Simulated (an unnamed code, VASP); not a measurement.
# Cu in VASP and in the unnamed code

INCAR

```
  PREC = Accurate
  ENCUT = 600
  EDIFF = 1E-6
  ISMEAR = 0
  SIGMA = 0.1
  LREAL = False
  LASPH = True
  NELM = 80
  ALGO = Fast
  ISIF = 3
  LWAVE = False
  LCHARG = False
  GGA = PE
  IBRION = 2
  NSW = 90
  EDIFFG = -0.04
```

KPOINTS

```
Automatic mesh
0
Gamma
  4 4 4
```

File POSCAR:

```
Cu
1.0
   -2.9355627884      2.9355627884      2.9355627884
    2.9355627884     -2.9355627884      2.9355627884
    2.9355627884      2.9355627884     -2.9355627884
Cu
8
Direct
    0.2060000000      0.2060000000      0.2060000000
    0.5000000000      0.0000000000      0.2940000000
    0.2940000000      0.5000000000      0.0000000000
    0.0000000000      0.2940000000      0.5000000000
    0.7940000000      0.7940000000      0.7940000000
    0.5000000000      0.0000000000      0.7060000000
    0.7060000000      0.5000000000      0.0000000000
    0.0000000000      0.7060000000      0.5000000000
```

Input for the unnamed code:

```yaml
crystal:
  lattice:
    - [-2.9355627884, 2.9355627884, 2.9355627884]
    - [2.9355627884, -2.9355627884, 2.9355627884]
    - [2.9355627884, 2.9355627884, -2.9355627884]
  atoms:
    - { symbol: Cu, position: [0.206, 0.206, 0.206] }
    - { symbol: Cu, position: [0.5, 0.0, 0.294] }
    - { symbol: Cu, position: [0.294, 0.5, 0.0] }
    - { symbol: Cu, position: [0.0, 0.294, 0.5] }
    - { symbol: Cu, position: [0.794, 0.794, 0.794] }
    - { symbol: Cu, position: [0.5, 0.0, 0.706] }
    - { symbol: Cu, position: [0.706, 0.5, 0.0] }
    - { symbol: Cu, position: [0.0, 0.706, 0.5] }
basis:
  ecutwfc: 420
kpoints:
  mp_grid: { grid: [4, 4, 4] }
hamiltonian:
  xc: pbe
scf:
  occupations: { method: gaussian, width: 0.1 }
  lower_state_search: "off"
output:
  forces: true
  stress: true
  eigenvalues: true
relax:
  adjacent_minimum: "off"
  f_tol: 0.04
  max_steps: 70
  cell: { stress_tol: 0.4 }
```

Alike in both runs: task relaxation of cell and atoms; functional PBE; k mesh 4 × 4 × 4; occupations gaussian, width 0.1 eV; no spin polarisation.

```csv
,VASP,unnamed code
version,VASP 6.6.1,unnamed code
potentials or method,"VASP PAW PBE potentials, release 64 (Cu), cutoff 600 eV","scalar-relativistic, plane waves, PAW"
valence electrons in the cell,88,152
```

The unnamed code gave:

| Property | Result |
| --- | --- |
| gap on the k mesh at the Fermi level, each at its own relaxed structure (eV) | none |
| relaxed volume (Å³/atom) | 16.00 |
| relaxed cell length with the largest relative difference (Å) | 5.498 |

Problem. Estimate VASP's values.

Solution. gap on the k mesh at the Fermi level, each at its own relaxed structure (eV): none; relaxed volume (Å³/atom): 16.06; relaxed cell length with the largest relative difference (Å): 5.506.

A gap of «none» marks a metal or a gap that the smearing closes. VASP's potentials hold 88 valence electrons a cell and the unnamed code's 152, so a difference there can come from the potentials and not from the codes.

The k mesh is coarse, so the values compare programs but aren't converged. Noted on VASP's run: the volume moved by over 15 %.
